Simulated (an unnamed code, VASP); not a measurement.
Be2ZnTe3 in VASP and in the unnamed code

```
Be Zn Te
1.0
     4.12575    0.00000    0.00000
    -2.06288    3.57301    0.00000
     0.00000    0.00000   10.14577
Be Zn Te
2 1 3
Direct
  0.00000 0.00000 0.99262
  0.33333 0.66667 0.67399
  0.66667 0.33333 0.33632
  0.33333 0.66667 0.91601
  0.66667 0.33333 0.59776
  0.00000 0.00000 0.23331
```

Alike in both runs: functional PBE; k mesh 12 × 12 × 4; occupations gaussian, width 0.02 eV; no spin polarisation.

The unnamed code relaxed the structure, and its values are those at the end. VASP's run is a single point on that final structure, the one shown.

|  | VASP | unnamed code |
| --- | --- | --- |
| version | VASP 6.6.1 | unnamed code |
| potentials or method | VASP PAW PBE potentials, release 64 (Be, Zn, Te), cutoff 520 eV | scalar-relativistic, plane waves, PAW |
| valence electrons in the cell | 34 | 64 |

```tsv
	VASP	unnamed code	unnamed code less VASP
gap on the k mesh at the Fermi level (eV)	1.86	1.87	+0.011
least direct gap on the mesh (eV)	2.27	2.28	+0.002
pressure (GPa)	0.1	0.0	-0.11
```

VASP's potentials hold 34 valence electrons a cell and the unnamed code's 64, so a difference there can come from the potentials and not from the codes.

Neither program's run includes spin-orbit coupling.

Run times:

- unnamed code: 5.8 min of wall time on 1 thread of an Intel Xeon at 2.5 GHz (Skylake/Cascade Lake), started by `dft run input.yaml --threads 1 --pin off --max-ram 2560MiB --backend cpu --events-out ev --progress --plain --runs-dir out`.

Each time is that of a single run on a host shared with other jobs, which can slow it. The unnamed code's time covers its whole relaxation, of 4 steps. The unnamed code was a development build.
